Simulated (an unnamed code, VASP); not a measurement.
**One calculation of Li3SiN2, two programs**

The input INCAR:

```
PREC     = Accurate       # precision mode
ENCUT    = 600            # plane-wave cutoff, eV
EDIFF    = 1E-6           # SCF threshold, eV
ISMEAR   = 0              # smearing method
SIGMA    = 0.1            # smearing width, eV
LREAL    = False          # projectors in reciprocal space
LASPH    = True           # aspherical terms in the spheres
NELM     = 100            # most SCF steps
ALGO     = Normal         # electronic algorithm
ISIF     = 3              # what is computed and relaxed
LWAVE    = False          # write WAVECAR
LCHARG   = False          # write CHGCAR
GGA      = PE             # functional
IBRION   = 2              # ionic algorithm
NSW      = 100            # ionic steps
EDIFFG   = -0.01          # ionic threshold
```

KPOINTS

```
Automatic mesh
0
Gamma
  12 12 8
```

File POSCAR:

```
Li3SiN2
1.0
    3.2067894113      0.0000000000      0.0000000000
    0.0000000000      3.2067894113      0.0000000000
    0.0000000000      0.0000000000      5.0639823030
Li Si N
3 1 2
Direct
    0.5000000000      0.0000000000      0.0085840741
    0.0000000000      0.5000000000      0.0085840741
    0.0000000000      0.0000000000      0.3583875163
    0.5000000000      0.5000000000      0.6112742024
    0.5000000000      0.5000000000      0.2750073834
    0.0000000000      0.0000000000      0.7381627796
```

Input for the unnamed code:

```yaml
crystal:
  lattice:
    - [3.2067894113, 0.0, 0.0]
    - [0.0, 3.2067894113, 0.0]
    - [0.0, 0.0, 5.063982303]
  atoms:
    - { symbol: Li, position: [0.5, 0.0, 0.0085840741] }
    - { symbol: Li, position: [0.0, 0.5, 0.0085840741] }
    - { symbol: Li, position: [0.0, 0.0, 0.3583875163] }
    - { symbol: Si, position: [0.5, 0.5, 0.6112742024] }
    - { symbol: "N", position: [0.5, 0.5, 0.2750073834] }
    - { symbol: "N", position: [0.0, 0.0, 0.7381627796] }
basis:
  ecutwfc: 420
kpoints:
  mp_grid: { grid: [12, 12, 8] }
hamiltonian:
  xc: pbe
scf:
  occupations: { method: gaussian, width: 0.1 }
output:
  forces: true
  stress: true
  eigenvalues: true
relax:
  adjacent_minimum: "off"
  f_tol: 0.01
  max_steps: 80
  cell: { stress_tol: 0.05 }
```

Change from the starting cell: species swapped into the Zr2P3S type (P4mm, No. 99).

Alike in both runs: task relaxation of cell and atoms; functional PBE; k mesh 12 × 12 × 8; occupations gaussian, width 0.1 eV; no spin polarisation.

|  | VASP | unnamed code |
| --- | --- | --- |
| version | VASP 6.6.1 | unnamed code |
| potentials or method | VASP PAW PBE potentials, release 64 (Li_sv, Si, N) | scalar-relativistic, plane waves, PAW |
| plane-wave cutoff (eV) | 600 | 420 |
| valence electrons in the cell | 23 | 23 |

The unnamed code gave:

- gap on the k mesh at the Fermi level, each at its own relaxed structure (eV): none
- relaxed volume (Å³/atom): 8.66
- relaxed length of the cell vector where the two differ most in proportion (Å): 3.202

Task: Estimate VASP's values.

Result: gap on the k mesh at the Fermi level, each at its own relaxed structure (eV): none; relaxed volume (Å³/atom): 8.63; relaxed length of the cell vector where the two differ most in proportion (Å): 3.198.

A gap of «none» marks a metal or a gap that the smearing closes.

Noted on VASP's run: the cutoff is under 1.25 times that of the potentials, so the pressure is a little rough.

Cost of the runs:

- unnamed code: 61 s of wall time on 1 thread of an Arm Neoverse V1, started by `dft run input.yaml --threads 1 --pin off --max-ram 2560MiB --backend cpu --events-out ev --progress --plain --runs-dir out`.

Each time is that of a single run on a shared host, so it is rough. The unnamed code's time covers its whole relaxation, of 4 steps. The unnamed code was a development build. These times show the scale of the cost.
